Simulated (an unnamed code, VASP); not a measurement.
Nb2Cu4Rh7Au3 in VASP and in the unnamed code

```
CELL_PARAMETERS angstrom
-3.83885 3.86638 -3.83175
3.86327 3.86142 3.80237
3.85309 -3.83700 -3.81660
ATOMIC_POSITIONS crystal
Cu 0.51210 0.75837 0.74853
Cu 0.99656 0.01240 0.00035
Cu 0.25660 0.50084 0.25222
Cu 0.75150 0.24129 0.99587
Nb 0.01891 0.52219 0.50738
Nb 0.74816 0.97169 0.26181
Rh 0.24654 0.99552 0.74028
Rh 0.99903 0.24263 0.74299
Rh 0.50077 0.99771 0.50382
Rh 0.23159 0.25587 0.49337
Rh 0.75946 0.75876 0.51156
Rh 0.00722 0.74985 0.26002
Rh 0.49552 0.50720 0.99923
Au 0.74365 0.49713 0.75823
Au 0.50216 0.25391 0.24614
Au 0.24539 0.74926 0.00143
```

Alike in both runs: functional PBEsol; k mesh 3 × 3 × 3; occupations gaussian, width 0.1 eV; no spin polarisation.

The unnamed code relaxed the structure, and its values are those at the end. VASP's run is a single point on that final structure, the one shown.

|  | VASP | unnamed code |
| --- | --- | --- |
| version | VASP 6.6.1 | unnamed code |
| potentials or method | VASP PAW PBE potentials, release 64 (Cu, Nb_sv, Rh_pv, Au) | scalar-relativistic, plane waves, PAW |
| plane-wave cutoff (eV) | 520 | 420 |
| valence electrons in the cell | 208 | 278 |

The unnamed code gave:

* gap on the k mesh at the Fermi level (eV): none
* pressure (GPa): 0.1
* rms of the force components (eV/Å): 0.013

Question: Estimate VASP's values.

Answer: gap on the k mesh at the Fermi level (eV): none; pressure (GPa): 0.1; rms of the force components (eV/Å): 0.015.

VASP's potentials were made for PBE, not for PBEsol. A gap of «none» marks a metal or a gap that the smearing closes. VASP's potentials hold 208 valence electrons a cell and the unnamed code's 278, so a difference there can come from the potentials and not from the codes.

The k mesh is coarse, so the values compare programs but aren't converged. Spin-orbit coupling is off throughout.

Time and hardware:

|  | VASP | unnamed code |
| --- | --- | --- |
| wall time | not given | 5.1 min |
| run on | 1 core | 4 threads |
| processor | AMD EPYC 9755 | Arm Neoverse N1 |
| launch command | `mpirun -np 1 vasp_std > vasp.out` | `dft run input.yaml --threads 4 --pin off --max-ram 9216MiB --backend cpu --events-out ev --progress --plain --runs-dir out` |

Each run was timed once on a host shared with other jobs, which can slow it. The unnamed code's time covers its whole relaxation, of 7 steps. The unnamed code was a development build. These times show the scale of the cost.
